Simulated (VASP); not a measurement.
A run of VASP 6.6.1 is set up as follows.

INCAR

```
PREC     = Accurate       # precision mode
ENCUT    = 600            # plane-wave cutoff, eV
EDIFF    = 1E-6           # SCF threshold, eV
ISMEAR   = 0              # smearing method
SIGMA    = 0.1            # smearing width, eV
LREAL    = False          # projectors in reciprocal space
LASPH    = True           # aspherical terms in the spheres
NELM     = 80             # most SCF steps
ALGO     = Normal         # electronic algorithm
ISIF     = 3              # what is computed and relaxed
LWAVE    = False          # write WAVECAR
LCHARG   = False          # write CHGCAR
GGA      = PE             # functional
IBRION   = 2              # ionic algorithm
NSW      = 90             # ionic steps
EDIFFG   = -0.04          # ionic threshold
```

File KPOINTS:

```
regular mesh
0
Gamma
  6 6 2
```

The input POSCAR:

```
TiAl5
1.0
    3.0263193000      0.0000000000      0.0000000000
   -1.5131596500      2.6208693900      0.0000000000
    0.0000000000      0.0000000000     12.6617081400
Ti Al
1 5
Direct
    0.6666666700      0.3333333300      0.3387037800
    0.0000000000      0.0000000000      0.0000000000
    0.3333333300      0.6666666700      0.1612962200
    0.3333333300      0.6666666700      0.5161113300
    0.6666666700      0.3333333300      0.6774075500
    0.3333333300      0.6666666700      0.8387037800
```

Potentials or basis: VASP PAW PBE potentials, release 64 (Ti_sv, Al).

Run with:

```console
$ cat potpaw_PBE.64/Ti_sv/POTCAR potpaw_PBE.64/Al/POTCAR > POTCAR
$ mpirun -np 1 vasp_std > vasp.out
```

(1) What does it give for the relaxed volume?

(2) What does it give for the space group after relaxing (to 0.1 Å)?

(3) Predict the band gap on the k mesh.

## Answers

(1) 16.66 Å³/atom.

(2) P3m1 (No. 156).

(3) zero (an odd number of electrons rules out a gap without spin polarisation).

Caveat: the k points lie up to 0.42 Å⁻¹ apart in the final cell, too coarse for converged energies and pressures of a metal; the highest band is partly filled, so the run has too few bands.

Time and hardware: the PBE cell relaxation behind this (6 atoms in its input) took 4.4 min (wall time) on one MPI rank of Intel Xeon Platinum 8488C (Sapphire Rapids). The host was shared, so the time is rough.
